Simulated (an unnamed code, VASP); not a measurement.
Two plane-wave programs on ZnO

```xyz
4
Lattice="3.8870 0.0000 0.0000 0.0000 3.8870 0.0000 0.0000 0.0000 30.0000" Properties=species:S:1:pos:R:3 pbc="T T T"
Zn    0.0000    0.0000   15.0000
Zn    1.9435    1.9435   15.0000
O     0.0000    1.9435   15.5373
O     1.9435    0.0000   14.4627
```

Alike in both runs: functional PBE; dispersion D3(BJ); k mesh 8 × 8 × 1; occupations gaussian, width 0.02 eV; no spin polarisation.

The unnamed code relaxed the structure, and its values are those at the end. VASP's run is a single point on that final structure, the one shown.

```csv
,VASP,unnamed code
version,VASP 6.6.1,unnamed code
potentials or method,"VASP PAW PBE potentials, release 64 (Zn, O), cutoff 520 eV","scalar-relativistic, plane waves, PAW"
valence electrons in the cell,36,36
```

```tsv
	VASP	unnamed code	unnamed code less VASP
gap on the k mesh at the Fermi level (eV)	1.94	1.95	+0.017
least direct gap on the mesh (eV)	3.00	3.04	+0.031
rms of the force components (eV/Å)	0.024	0.000	-0.0242
```

The unnamed code's warnings: xc potential rough in thin density.

Time and hardware:

|  | unnamed code | VASP |
| --- | --- | --- |
| wall time | 18 s | not given |
| run on | 1 thread | 1 core |
| processor | Intel Xeon 6975P-C (Granite Rapids) | Intel Xeon Platinum 8259CL (Skylake/Cascade Lake) |
| launch command | `dft run input.yaml --threads 1 --pin off --max-ram 3072MiB --backend cpu --events-out ev --progress --plain --runs-dir out` | `mpirun -np 1 vasp_std > vasp.out` |

Each run was timed once on a shared host, so it is rough. The unnamed code's time covers its whole relaxation, of 2 steps. The unnamed code was a development build.
